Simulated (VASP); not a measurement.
Wanted: the native input for a VASP 6.6.1 run.

```yaml
Task: single point
Functional: PBE
Potentials_or_basis: VASP PAW PBE potentials, release 64 (Ta_pv, Sn_d, O)
Cutoff: 520 eV
k_mesh: 10 × 10 × 10
Occupations: gaussian, width 0.1 eV
Spin: no spin polarisation
Dipole_correction: no
Further_INCAR_settings: ALGO = Normal; EDIFF = 1e-07; NBANDS = 22
```

The structure of TaSnO lies in POSCAR:

```
TaSnO
1.0
    4.0615271233      0.0000000000      0.0000000000
    0.0000000000      4.0615271233      0.0000000000
    0.0000000000      0.0000000000      3.8578984834
Ta Sn O
1 1 1
Direct
    0.0000000000      0.0000000000      0.0000000000
    0.5000000000      0.5000000000      0.0000000000
    0.0000000000      0.0000000000      0.5000000000
```

The cell was generated, and may not be a known phase.

The input as run:

INCAR

```
PREC     = Accurate       # precision mode
ENCUT    = 520            # plane-wave cutoff, eV
EDIFF    = 1E-7           # SCF threshold, eV
ISMEAR   = 0              # smearing method
SIGMA    = 0.1            # smearing width, eV
LREAL    = F              # projectors in reciprocal space
LASPH    = T              # aspherical terms in the spheres
NELM     = 100            # most SCF steps
ALGO     = Normal         # electronic algorithm
ISIF     = 2              # what is computed and relaxed
LWAVE    = F              # write WAVECAR
LCHARG   = F              # write CHGCAR
GGA      = PE             # functional
NBANDS   = 22             # bands
```

KPOINTS

```
Automatic mesh
0
Gamma
  10 10 10
```

Potentials or basis: VASP PAW PBE potentials, release 64 (Ta_pv, Sn_d, O).

Launch:

```console
$ cat potpaw_PBE.64/Ta_pv/POTCAR potpaw_PBE.64/Sn_d/POTCAR potpaw_PBE.64/O/POTCAR > POTCAR
$ mpirun -np 1 vasp_std > vasp.out
```

It gave:

| Quantity | Value |
| --- | --- |
| Pressure | 0.2 GPa |
| Band gap on the k mesh | zero (an odd number of electrons rules out a gap without spin polarisation) |

Caveat: spin-orbit coupling is left out, which moves the levels of the heavy elements.

It took 3 min on 1 thread of Intel(R) Xeon(R) Platinum 8375C CPU @ 2.90GHz (Ice Lake), with other jobs on the host, peak memory 0.31 GiB.
